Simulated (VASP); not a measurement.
# SnO (P4/nmm) in VASP: notebook, part 2 of 3

VASP 6.6.1. The steps go on from the part before.

### Step 3. Relaxation of cell and atoms, BLYP+D4

The input, INCAR:

```
SYSTEM = SnO
PREC = Accurate ; ENCUT = 600
EDIFF = 1E-7 ; ISMEAR = -1
SIGMA = 0.05 ; LREAL = .False.
LASPH = .True. ; NELM = 60
ALGO = Normal ; ISIF = 3
LWAVE = .False. ; LCHARG = .False.
GGA = B5 ; ALDAX = 1.0
AGGAX = 1.0 ; AGGAC = 1.0
ALDAC = 0.0 ; IVDW = 13
VDW_S6 = 1.0 ; VDW_S8 = 2.34076671
VDW_A1 = 0.44488865 ; VDW_A2 = 4.0933009
IBRION = 2 ; NSW = 60
EDIFFG = -0.01
```

The input, KPOINTS:

```
Automatic mesh
0
Gamma
  7 7 6
  0 0 0
```

The input, POSCAR:

```
SnO
1.0
    3.8136952200      0.0000000000      0.0000000000
    0.0000000000      3.8136952200      0.0000000000
    0.0000000000      0.0000000000      4.8869133000
Sn O
2 2
Direct
    0.5000000000      0.0000000000      0.7646261400
    0.0000000000      0.5000000000      0.2353738600
    0.0000000000      0.0000000000      0.0000000000
    0.5000000000      0.5000000000      0.0000000000
```

Potentials or basis: VASP PAW PBE potentials, release 64 (Sn_d, O).

On the command line:

```console
$ cat potpaw_PBE.64/Sn_d/POTCAR potpaw_PBE.64/O/POTCAR > POTCAR
$ mpirun -np 1 vasp_std > vasp.out
```

OUTCAR:

```text
SYSTEM = SnO
   PREC = Accurate
   ENCUT = 600
   EDIFF = 1E-7
   ISMEAR = -1
   LREAL = .False.
   LASPH = .True.
   NELM = 60
   ISIF = 3
   GGA = B5
   IVDW = 13
   IBRION = 2
   NSW = 60
   EDIFFG = -0.01

 ion  position               nearest neighbor table
   1  0.500  0.000  0.765-   3 2.23   4 2.23   4 2.23   3 2.23   2 3.54   2 3.54   2 3.54   2 3.54
                             2 3.74   2 3.74   2 3.74   2 3.74
   2  0.000  0.500  0.235-   3 2.23   4 2.23   3 2.23   4 2.23   1 3.54   1 3.54   1 3.54   1 3.54
                             1 3.74   1 3.74   1 3.74   1 3.74
   3  0.000  0.000  0.000-   1 2.23   2 2.23   2 2.23   1 2.23
   4  0.500  0.500  0.000-   1 2.23   2 2.23   1 2.23   2 2.23

  LATTYP: Found a simple tetragonal cell.
 ALAT       =     3.8136952200
 C/A-ratio  =     1.2814116016

  Lattice vectors:

 A1 = (   3.8136952200,   0.0000000000,   0.0000000000)
 A2 = (   0.0000000000,   3.8136952200,   0.0000000000)
 A3 = (   0.0000000000,   0.0000000000,   4.8869133000)

Analysis of symmetry for initial positions (statically):
=====================================================================
 Subroutine PRICEL returns:
 Original cell was already a primitive cell.

 Routine SETGRP: Setting up the symmetry group for a
 simple tetragonal supercell.

 Subroutine GETGRP returns: Found 16 space group operations
 (whereof  8 operations were pure point group operations)
[... 168 lines left out ...]
  free energy    TOTEN  =       -20.93603525 eV

  energy without entropy =      -20.93598239  energy(sigma->0) =      -20.93600882

------------------------ aborting loop because EDIFF is reached ----------------------------------------

  DFT-D4 for vdW energy calculation

  Edisp (eV):   -2.03053
[... 111 lines left out ...]
  FREE ENERGIE OF THE ION-ELECTRON SYSTEM (eV)
  ---------------------------------------------------
  free  energy   TOTEN  =       -23.0081720359 eV

  energy  without entropy=      -23.0081305951  energy(sigma->0) =      -23.00815132

[... ionic steps 4 to 9 ...]

--------------------------------------- Ionic step       10  -------------------------------------------

 number of electron      39.9999989 magnetization

------------------------ aborting loop because EDIFF is reached ----------------------------------------
[... 79 lines left out ...]
--------------------------------------- Ionic step       12  -------------------------------------------

 number of electron      39.9999991 magnetization

 Free energy of the ion-electron system (eV)
  ---------------------------------------------------
  ext. energy  EPLUGINS =         0.00000000
  ---------------------------------------------------
  free energy    TOTEN  =       -21.02143519 eV

  energy without entropy =      -21.02139308  energy(sigma->0) =      -21.02141413

 E-fermi :   7.1777     XC(G=0):  -9.5326

 val. band max:        6.8735780554   @ k =   0.0000   0.0000   0.0000
 cond. band min:       7.4876018905   @ k =   0.4286   0.4286   0.0000
 fundamental gap:      0.6140238351
 Fermi energy:         7.1777243078

 k-point     1 :       0.0000    0.0000    0.0000
  band No.  band energies     occupation
      1     -14.7730      2.00000
      2     -14.4303      2.00000
      3     -14.4303      2.00000
      4     -14.4235      2.00000
      5     -14.3955      2.00000
      6     -14.3855      2.00000
[... 637 lines left out ...]
     23      11.8059      0.00000
     24      12.8608      0.00000

 [... further k-points ...]

------------------------ aborting loop because EDIFF is reached ----------------------------------------

  DFT-D4 for vdW energy calculation

  Edisp (eV):   -1.99036
[... 27 lines left out ...]
  FREE ENERGIE OF THE ION-ELECTRON SYSTEM (eV)
  ---------------------------------------------------
  free  energy   TOTEN  =       -23.0117945600 eV

  energy  without entropy=      -23.0117524466  energy(sigma->0) =      -23.01177350

 reached required accuracy - stopping structural energy minimisation
```

OSZICAR:

```text
N       E                     dE             d eps       ncg     rms          rms(c)
DAV:   1     0.425266284577E+03    0.42527E+03   -0.22414E+04  1944   0.275E+03
[... 124 lines left out ...]
DAV:   3    -0.210218290632E+02    0.15033E-02   -0.41495E-03  2416   0.115E+00    0.115E-01
DAV:   4    -0.210214669276E+02    0.36214E-03   -0.11999E-03  2776   0.554E-01    0.353E-02
DAV:   5    -0.210214441975E+02    0.22730E-04   -0.32862E-04  2664   0.192E-01    0.187E-02
DAV:   6    -0.210214351313E+02    0.90663E-05   -0.41273E-05  2920   0.580E-02    0.562E-03
DAV:   7    -0.210214353081E+02   -0.17686E-06   -0.36429E-06  2808   0.177E-02    0.249E-03
DAV:   8    -0.210214352229E+02    0.85245E-07   -0.10729E-06  2408   0.770E-03    0.754E-04
DAV:   9    -0.210214351914E+02    0.31464E-07   -0.86240E-08  1072   0.308E-03
  12 F= -.23011795E+02 E0= -.23011774E+02  d E =-.553301E-03
```

It took 23 min on 1 thread of Intel Xeon 8259CL, shared host; peak memory 0.24 GiB.

What came out:

- Free energy: -23.0118 eV
- Relaxed volume: 18.18 Å³/atom
- Relaxed cell: a = 3.879 Å, b = 3.879 Å, c = 4.834 Å, α = 90.00°, β = 90.00°, γ = 90.00°
- Space group after relaxing (to 0.1 Å): P4/nmm (No. 129)
- Energy gained by relaxing: 11.3 meV/atom
- Ionic steps: 12
- Pressure after relaxing: 0.0 GPa
- Largest force after relaxing: 0.010 eV/Å
- Band gap on the k mesh: 0.61 eV (least direct gap 2.20 eV)
- Dispersion energy per atom: -0.498 eV

Forces on the atoms (eV/Å):
```
Sn   0.000  0.000 -0.010
Sn   0.000  0.000  0.010
O    0.000  0.000  0.000
O    0.000  0.000  0.000
```

Step by step:
```
step  energy change (eV)  largest force (eV/Å)  pressure (GPa)  volume (Å³)
   1              0.0000                0.6895            4.11        71.08
   2             -0.0037                0.7042           -3.29        75.87
   3             -0.0416                0.0587            0.00        73.44
   4             -0.0416                0.0446            0.07        73.39
   5             -0.0433                0.0065            0.00        73.48
   6             -0.0439                0.0583           -0.06        73.56
   7             -0.0443                0.0304           -0.14        73.49
   8             -0.0447                0.0307           -0.35        73.33
   9             -0.0449                0.0234           -0.28        73.22
  10             -0.0452                0.0044           -0.10        72.93
  11             -0.0450                0.0332            0.26        72.36
  12             -0.0452                0.0096            0.03        72.72
```

Final structure:
```xyz
4
Lattice="3.8787 0.0000 0.0000 0.0000 3.8787 0.0000 0.0000 0.0000 4.8339" Properties=species:S:1:pos:R:3 pbc="T T T"
Sn    1.9393    0.0000    3.6701
Sn    0.0000    1.9393    1.1638
O     0.0000    0.0000    0.0000
O     1.9393    1.9393    0.0000
```

Levels at points of the mesh, in eV from the valence-band top:
| k point | band 18 | band 19 | band 20 | band 21 | band 22 | band 23 |
| --- | --- | --- | --- | --- | --- | --- |
| (0.00, 0.00, 0.00) | -2.78 | -2.78 | 0.00 | 2.23 | 4.66 | 4.66 |
| (0.00, 0.00, 0.50) | -2.80 | -2.80 | -1.82 | 1.87 | 3.04 | 3.04 |

Caveat: semilocal functionals underestimate gaps, and a narrow one can read as zero; the PAW data sets were made with another functional, which shifts forces and pressure a little; spin-orbit coupling is left out, which moves the levels of the heavy elements. A k mesh can miss the band edges.

[end of part 2 of 3]
